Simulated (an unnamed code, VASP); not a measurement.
## Ca: VASP beside the unnamed code

INCAR

```
SYSTEM = Ca
  PREC = Accurate
  ENCUT = 500
  EDIFF = 1E-6
  ISMEAR = 0
  SIGMA = 0.1
  LREAL = .FALSE.
  LASPH = .TRUE.
  NELM = 120
  ALGO = Normal
  ISIF = 2
  LWAVE = .FALSE.
  LCHARG = .FALSE.
  GGA = PS
  NBANDS = 11
  GGA_COMPAT = .FALSE.
```

The input KPOINTS:

```
Automatic mesh
0
G
  14 14 14
  0 0 0
```

POSCAR

```
Ca
1.0
    0.0000000000      2.8090330210      2.8090330210
    2.8090330210      0.0000000000      2.8090330210
    2.8090330210      2.8090330210      0.0000000000
Ca
1
Direct
    0.0000000000      0.0000000000      0.0000000000
```

Input for the unnamed code:

```yaml
crystal:
  lattice:
    - [0.0, 2.809033021, 2.809033021]
    - [2.809033021, 0.0, 2.809033021]
    - [2.809033021, 2.809033021, 0.0]
  atoms:
    - { symbol: Ca, position: [0.0, 0.0, 0.0] }
basis:
  ecutwfc: 420
kpoints:
  mp_grid: { grid: [14, 14, 14] }
hamiltonian:
  xc: pbesol
scf:
  occupations: { method: gaussian, width: 0.1 }
output:
  forces: true
  stress: true
  eigenvalues: true
  populations: true
```

Alike in both runs: task single point; functional PBEsol; k mesh 14 × 14 × 14; occupations gaussian, width 0.1 eV; no spin polarisation.

|  | VASP | unnamed code |
| --- | --- | --- |
| version | VASP 6.6.1 | unnamed code |
| potentials or method | VASP PAW PBE potentials, release 64 (Ca_sv) | scalar-relativistic, plane waves, PAW |
| plane-wave cutoff (eV) | 500 | 420 |
| valence electrons in the cell | 10 | 10 |

|  | VASP | unnamed code | unnamed code less VASP |
| --- | --- | --- | --- |
| gap on the k mesh at the Fermi level (eV) | none | none | - |
| pressure (GPa) | -1.4 | -1.4 | +0.01 |

VASP's potentials were made for PBE, not for PBEsol. A gap of «none» marks a metal or a gap that the smearing closes.

Run times:

|  | VASP | unnamed code |
| --- | --- | --- |
| wall time | not given | 5.9 s |
| run on | 1 core | 1 thread |
| processor | Intel Xeon Platinum 8259CL (Skylake/Cascade Lake) | not recorded |
| launch command | `mpirun -np 1 vasp_std > vasp.out` | `dft run input.yaml --threads 1 --pin off --max-ram 1331MiB --backend cpu --events-out ev --progress --plain --runs-dir out` |

Each run was timed once on a host shared with other jobs, which can slow it. A run may also have computed things that aren't shown. The unnamed code was a development build. These times show the scale of the cost.
